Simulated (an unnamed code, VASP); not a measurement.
NaF in VASP and in the unnamed code

```
Na F
1.0
     0.00000    2.31500    2.31500
     2.31500    0.00000    2.31500
     2.31500    2.31500    0.00000
Na F
1 1
Direct
  0.00000 0.00000 0.00000
  0.50000 0.50000 0.50000
```

Alike in both runs: task single point; functional LDA; k mesh 6 × 6 × 6; occupations gaussian, width 0.1 eV; no spin polarisation.

|  | VASP | unnamed code |
| --- | --- | --- |
| version | VASP 6.6.1 | unnamed code |
| potentials or method | VASP PAW LDA potentials, release 64 (Na_pv, F) | scalar-relativistic, plane waves, PAW |
| plane-wave cutoff (eV) | 600 | 420 |
| valence electrons in the cell | 14 | 16 |

```csv
,VASP,unnamed code,unnamed code less VASP
gap on the k mesh at the Fermi level (eV),5.97,5.99,+0.017
least direct gap on the mesh (eV),5.97,5.99,+0.017
pressure (GPa),-4.4,-4.2,+0.20
```

The unnamed code warns that its potentials were made for another functional, while VASP's fit it. LDA's correlation is that of Perdew and Zunger in VASP and of Perdew and Wang (1992) in the unnamed code. VASP's potentials hold 14 valence electrons a cell and the unnamed code's 16, so a difference there can come from the potentials and not from the codes.

Run times:

|  | VASP | unnamed code |
| --- | --- | --- |
| wall time | not given | 0.38 s |
| run on | 1 core | 2 threads |
| processor | Intel Xeon (Emerald Rapids) | AMD EPYC 7R13 (Zen 3) |
| launch command | `mpirun -np 1 vasp_std > vasp.out` | `dft run input.yaml --threads 2 --pin off --max-ram 32768MiB --backend cpu --events-out ev --progress --plain --runs-dir out` |

Each time is that of a single run on a host shared with other jobs, which can slow it. A time includes anything else that the run computed. The unnamed code was a development build. These times show the scale of the cost.
